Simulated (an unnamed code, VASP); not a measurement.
**InAs in VASP and in the unnamed code**

```
In As
1.0
     0.00000    2.84787    2.84787
     2.84787    0.00000    2.84787
     2.84787    2.84787    0.00000
In As
1 1
Cartesian
  3.0389 2.8479 2.8479
  -0.2928 0.0000 0.0000
```

Change from the starting cell: mode 4 frozen in at -0.288 Å, equal normal strain along x, y and z +0.0167.

Alike in both runs: task single point; functional LDA; k mesh 14 × 14 × 14; occupations gaussian, width 0.15 eV; no spin polarisation.

|  | VASP | unnamed code |
| --- | --- | --- |
| version | VASP 6.6.1 | unnamed code |
| potentials or method | VASP PAW LDA potentials, release 64 (In_d, As), cutoff 500 eV | scalar-relativistic, plane waves, PAW |
| valence electrons in the cell | 18 | 28 |

|  | VASP | unnamed code | unnamed code less VASP |
| --- | --- | --- | --- |
| gap on the k mesh at the Fermi level (eV) | none | none | - |
| pressure (GPa) | 3.3 | 3.1 | -0.20 |
| traceless stress, the component that is largest in VASP (GPa) | 17.45 | 17.31 | -0.137 |
| rms of the force components (eV/Å) | 1.561 | 1.543 | -0.0184 |

LDA's correlation is that of Perdew and Zunger in VASP and of Perdew and Wang (1992) in the unnamed code. Atom by atom the forces differ by 0.018 eV/Å (rms over components). A gap of «none» marks a metal or a gap that the smearing closes. VASP's potentials hold 18 valence electrons a cell and the unnamed code's 28, so a difference there can come from the potentials and not from the codes.

Cost of the runs:

|  | VASP | unnamed code |
| --- | --- | --- |
| wall time | not given | 34 s |
| run on | 1 core | 1 thread |
| processor | Intel Xeon 6975P-C | Arm Neoverse N1 |
| launch command | `mpirun -np 1 vasp_std > vasp.out` | `dft run input.yaml --threads 1 --pin off --max-ram 2048MiB --backend cpu --events-out ev --progress --plain --runs-dir out` |

Each time is that of a single run on a shared host, so it is rough. A run may also have computed things that aren't shown. The unnamed code was a development build. These times show the scale of the cost.
